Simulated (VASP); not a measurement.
# Mo (Im-3m) in VASP: notebook, part 2 of 2

VASP 6.6.1. Earlier steps stand in the parts before.

## 3. Single point, PBE (volume scaled by 0.98)

Input file INCAR:

```
SYSTEM = Mo
PREC = Accurate
ENCUT = 520
EDIFF = 1E-6
ISMEAR = -1
SIGMA = 0.03
LREAL = .FALSE.
LASPH = .TRUE.
NELM = 80
ALGO = Normal
ISIF = 2
LWAVE = .FALSE.
LCHARG = .TRUE.
GGA = PE
LELF = .TRUE.
LVHAR = .TRUE.
NBANDS = 13
```

Input file KPOINTS:

```
Automatic mesh
0
G
  16 16 16
  0 0 0
```

Input file POSCAR:

```
Mo
1.0
   -1.5694125632      1.5694125632      1.5694125632
    1.5694125632     -1.5694125632      1.5694125632
    1.5694125632      1.5694125632     -1.5694125632
Mo
1
Direct
    0.0000000000      0.0000000000      0.0000000000
```

Potentials or basis: VASP PAW PBE potentials, release 64 (Mo_sv).

Started as:

```bash
$ cat potpaw_PBE.64/Mo_sv/POTCAR > POTCAR
$ mpirun -np 1 vasp_std > vasp.out
```

OUTCAR:

```text
SYSTEM = Mo
   PREC = Accurate
   ENCUT = 520
   EDIFF = 1E-6
   ISMEAR = -1
   LREAL = .FALSE.
   LASPH = .TRUE.
   NELM = 80
   ISIF = 2
   GGA = PE

 ion  position               nearest neighbor table
   1  0.000  0.000  0.000-

  LATTYP: Found a body centered cubic cell.
 ALAT       =     3.1388251264

  Lattice vectors:

 A1 = (  -1.5694125632,   1.5694125632,   1.5694125632)
 A2 = (   1.5694125632,  -1.5694125632,   1.5694125632)
 A3 = (   1.5694125632,   1.5694125632,  -1.5694125632)

Analysis of symmetry for initial positions (statically):
=====================================================================
 Subroutine PRICEL returns:
 Original cell was already a primitive cell.

 Routine SETGRP: Setting up the symmetry group for a
 body centered cubic supercell.

 Subroutine GETGRP returns: Found 48 space group operations
 (whereof 48 operations were pure point group operations)
 out of a pool of 48 trial point group operations.

The static configuration has the point symmetry O_h .

Analysis of symmetry for dynamics (positions and initial velocities):
=====================================================================
 Subroutine PRICEL returns:
 Original cell was already a primitive cell.

 Routine SETGRP: Setting up the symmetry group for a
 body centered cubic supercell.

 Subroutine GETGRP returns: Found 48 space group operations
 (whereof 48 operations were pure point group operations)
 out of a pool of 48 trial point group operations.

The dynamic configuration has the point symmetry O_h .

 Subroutine INISYM returns: Found 48 space group operations
 (whereof 48 operations are pure point group operations),
 and found     1 'primitive' translations

----------------------------------------------------------------------------------------

                                     Primitive cell

  volume of cell :      15.4622

  direct lattice vectors                    reciprocal lattice vectors
    -1.569412563  1.569412563  1.569412563     0.000000000  0.318590543  0.318590543
     1.569412563 -1.569412563  1.569412563     0.318590543  0.000000000  0.318590543
     1.569412563  1.569412563 -1.569412563     0.318590543  0.318590543  0.000000000

  length of vectors
     2.718302297  2.718302297  2.718302297     0.450555066  0.450555066  0.450555066

  position of ions in fractional coordinates (direct lattice)
     0.000000000  0.000000000  0.000000000

  ion indices of the primitive-cell ions
   primitive index   ion index
                 1           1

----------------------------------------------------------------------------------------

 KPOINTS: Automatic mesh

Automatic generation of k-mesh.
 Grid dimensions read from file:
 generate k-points for:   16   16   16

 Generating k-lattice:

  Cartesian coordinates                     Fractional coordinates (reciprocal lattice)
     0.000000000  0.019911909  0.019911909     0.062500000  0.000000000  0.000000000
     0.019911909  0.000000000  0.019911909     0.000000000  0.062500000  0.000000000
     0.019911909  0.019911909  0.000000000     0.000000000  0.000000000  0.062500000

  Length of vectors
     0.028159692  0.028159692  0.028159692

  Shift w.r.t. Gamma in fractional coordinates (k-lattice)
     0.000000000  0.000000000  0.000000000

 Subroutine IBZKPT returns following result:
 ===========================================

 Found    145 irreducible k-points:

 Following reciprocal coordinates:
            Coordinates               Weight
  0.000000  0.000000  0.000000      1.000000
  0.062500  0.000000  0.000000     12.000000
  0.125000  0.000000  0.000000     12.000000
  0.187500  0.000000  0.000000     12.000000
  0.250000  0.000000  0.000000     12.000000
  0.312500  0.000000  0.000000     12.000000
[... 16 lines left out ...]
  0.187500  0.187500  0.000000     24.000000
  0.250000  0.187500 -0.000000     48.000000
 [... further k-points ...]
   k-points           NKPTS =    145   k-points in BZ     NKDIM =    145   number of bands    NBANDS=     13
   number of dos      NEDOS =    301   number of ions     NIONS =      1
   total plane-waves  NPLWV =   8000
   dimension x,y,z NGX =    20 NGY =   20 NGZ =   20
   dimension x,y,z NGXF=    40 NGYF=   40 NGZF=   40
   ions per type =               1
   NGX,Y,Z   is equivalent  to a cutoff of  12.23, 12.23, 12.23 a.u.
   NGXF,Y,Z  is equivalent  to a cutoff of  24.46, 24.46, 24.46 a.u.
 SYSTEM =  Mo
   PREC   = accura    normal or accurate (medium, high low for compatibility)
   ISTART =      0    job   : 0-new  1-cont  2-samecut
   ICHARG =      2    charge: 1-file 2-atom 10-const
   ISPIN  =      1    spin polarized calculation?
   LNONCOLLINEAR =      F non collinear calculations
   LSORBIT =      F    spin-orbit coupling
   LASPH  =      T    aspherical Exc in radial PAW
   ENCUT  =  520.0 eV  38.22 Ry    6.18 a.u.   5.05  5.05  5.05*2*pi/ulx,y,z
   NELM   =     80;   NELMIN=  2; NELMDL= -5     # of ELM steps
   EDIFF  = 0.1E-05   stopping-criterion for ELM
   LREAL  =      F    real-space projection
   EDIFFG = 0.1E-04   stopping-criterion for IOM
   NSW    =      0    number of steps for IOM
   IBRION =     -1    ionic relax: 0-MD 1-quasi-New 2-CG
   NFREE  =      0    steps in history (QN), initial steepest desc. (CG)
   ISIF   =      2    stress and relaxation
   ISYM   =      2    0-nonsym 1-usesym 2-fastsym
   POTIM  = 0.5000    time-step for ionic-motion
   TEBEG  =    0.0;   TEEND  =   0.0 temperature during run
   PSTRESS=    0.0 pullay stress
   NELECT =      14.0000    total number of electrons
   NUPDOWN=      -1.0000    fix difference up-down
   EMIN   =  10.00;   EMAX   =-10.00  energy-range for DOS
   EFERMI =   0.00;   METHOD = LEGACY
   ISMEAR =    -1;   SIGMA  =   0.03  broadening in eV -4-tet -1-fermi 0-gaus
   EFERMI_NEDOS =   21; number of points for ismear=-14 and -15
   IALGO  =     38    algorithm
   IMIX   =      4    mixing-type and parameters
     AMIX     =   0.40;   BMIX     =  1.00
     AMIX_MAG =   1.60;   BMIX_MAG =  1.00
  volume/ion in A,a.u.               =      15.46       104.34
  Fermi-wavevector in a.u.,A,eV,Ry     =   1.583776  2.992902 34.128119  2.508346
  Thomas-Fermi vector in A             =   2.683495
   LORBIT       =      0    0 simple, 1 ext, 2 COOP (PROOUT), +10 PAW based schemes
   GGA     = PE    functional components
[... 5 lines left out ...]
 non-spin polarized calculation
  energy-cutoff  :      520.00
  volume of cell :       15.46
 maximum number of plane-waves:       429
   NGX = 11   NGY = 11   NGZ = 11

 number of electron      13.9999999 magnetization

 Free energy of the ion-electron system (eV)
  ---------------------------------------------------
  ext. energy  EPLUGINS =         0.00000000
  ---------------------------------------------------
  free energy    TOTEN  =       -10.93437145 eV

  energy without entropy =      -10.93326851  energy(sigma->0) =      -10.93381998

 E-fermi :  12.7809     XC(G=0): -13.4509

 val. band max:       12.7572600954   @ k =  -0.1875   0.1875   0.0625
 cond. band min:      12.7973442123   @ k =   0.3750   0.0000   0.0000
 fundamental gap:      0.0400841169
 Fermi energy:        12.7809079623

 k-point     1 :       0.0000    0.0000    0.0000
  band No.  band energies     occupation
      1     -48.5046      2.00000
      2     -21.7456      2.00000
      3     -21.7456      2.00000
      4     -21.7456      2.00000
      5       5.4985      2.00000
      6      11.3895      2.00000
      7      11.3895      2.00000
      8      11.3895      2.00000
      9      14.4555      0.00000
     10      14.4555      0.00000
     11      27.6180      0.00000
     12      27.6180      0.00000
     13      27.6180      0.00000

 k-point     2 :       0.0625    0.0000    0.0000
  band No.  band energies     occupation
      1     -48.4942      2.00000
      2     -21.8048      2.00000
      3     -21.7638      2.00000
      4     -21.7461      2.00000
      5       5.6738      2.00000
      6      11.2901      2.00000
      7      11.3730      2.00000
      8      11.5543      2.00000
      9      14.3081      0.00000
     10      14.4579      0.00000
     11      27.7506      0.00000
[... 339 lines left out ...]
 k-point    24 :       0.2500    0.1875   -0.0000
  band No.  band energies     occupation
      1     -48.2603      2.00000
      2     -22.8829      2.00000
      3     -22.2165      2.00000
      4     -21.8714      2.00000
      5       8.5527      2.00000
      6       9.8144      2.00000
      7      10.9563      2.00000
      8      13.8770      0.00000
      9      15.2332      0.00000
     10      17.4738      0.00000
     11      26.1090      0.00000
     12      27.5946      0.00000
     13      30.5315      0.00000

 [... further k-points ...]
[... 5 lines left out ...]
  --------------------------------------------------------------------------------------
  -------------------------------------------------------------------------------------
  Total        0.5845216      0.5845216      0.5845216      0.0000000     -0.0000000      0.0000000
  in kB       60.5675210     60.5675210     60.5675210      0.0000000     -0.0000000      0.0000000
  external PRESSURE =      60.5675210 kB  Pullay stress =       0.0000000 kB

 VOLUME and BASIS-vectors are now :
 -----------------------------------------------------------------------------
  energy-cutoff  :      520.00
  volume of cell :       15.46
      direct lattice vectors                 reciprocal lattice vectors
    -1.569412563  1.569412563  1.569412563     0.000000000  0.318590543  0.318590543
     1.569412563 -1.569412563  1.569412563     0.318590543  0.000000000  0.318590543
     1.569412563  1.569412563 -1.569412563     0.318590543  0.318590543  0.000000000

 POSITION                                       TOTAL-FORCE (eV/Angst)
 -----------------------------------------------------------------------------------
      0.00000      0.00000      0.00000        -0.000000      0.000000     -0.000000
 -----------------------------------------------------------------------------------
    total drift:                                0.000000     -0.000000      0.000000

  FREE ENERGIE OF THE ION-ELECTRON SYSTEM (eV)
  ---------------------------------------------------
  free  energy   TOTEN  =       -10.9343714534 eV

  energy  without entropy=      -10.9332685103  energy(sigma->0) =      -10.93381998
```

OSZICAR:

```text
N       E                     dE             d eps       ncg     rms          rms(c)
DAV:   1     0.927076609884E+02    0.92708E+02   -0.80287E+03  3778   0.110E+03
DAV:   2    -0.104485993051E+02   -0.10316E+03   -0.99632E+02  4315   0.312E+02
DAV:   3    -0.115787166938E+02   -0.11301E+01   -0.11279E+01  4230   0.327E+01
DAV:   4    -0.115812347710E+02   -0.25181E-02   -0.25181E-02  4205   0.188E+00
DAV:   5    -0.115812509685E+02   -0.16197E-04   -0.16195E-04  4295   0.134E-01    0.151E+01
DAV:   6    -0.110142253424E+02    0.56703E+00   -0.69847E-01  3850   0.103E+01    0.419E+00
DAV:   7    -0.109378484746E+02    0.76377E-01   -0.13727E-01  4215   0.437E+00    0.909E-01
DAV:   8    -0.109342911143E+02    0.35574E-02   -0.39606E-03  3905   0.800E-01    0.178E-01
DAV:   9    -0.109343629764E+02   -0.71862E-04   -0.82979E-05  4435   0.111E-01    0.803E-02
DAV:  10    -0.109343712267E+02   -0.82503E-05   -0.12176E-05  3905   0.414E-02    0.597E-03
DAV:  11    -0.109343714534E+02   -0.22664E-06   -0.10382E-07  2230   0.364E-03
   1 F= -.10934371E+02 E0= -.10933820E+02  d E =-.110294E-02
```

stdout:

```text
POSCAR found type information on POSCAR Mo
 POSCAR found :  1 types and       1 ions
 scaLAPACK will be used
 LDA part: xc-table for (Slater+PW92), standard interpolation
 POSCAR, INCAR and KPOINTS ok, starting setup
 FFT: planning ... GRIDC
 FFT: planning ... GRID_SOFT
 FFT: planning ... GRID
 WAVECAR not read
 entering main loop
```

Run time: 13 s. Hardware: 1 thread of Intel Xeon Platinum 8488C (Sapphire Rapids), shared host; peak memory 0.14 GiB.

What came out:

- Free energy: -10.9344 eV
- Pressure: 6.1 GPa
- Band gap on the k mesh: zero (band 7 reaches 16.82 eV, above the bottom of band 8 at 11.39 eV)
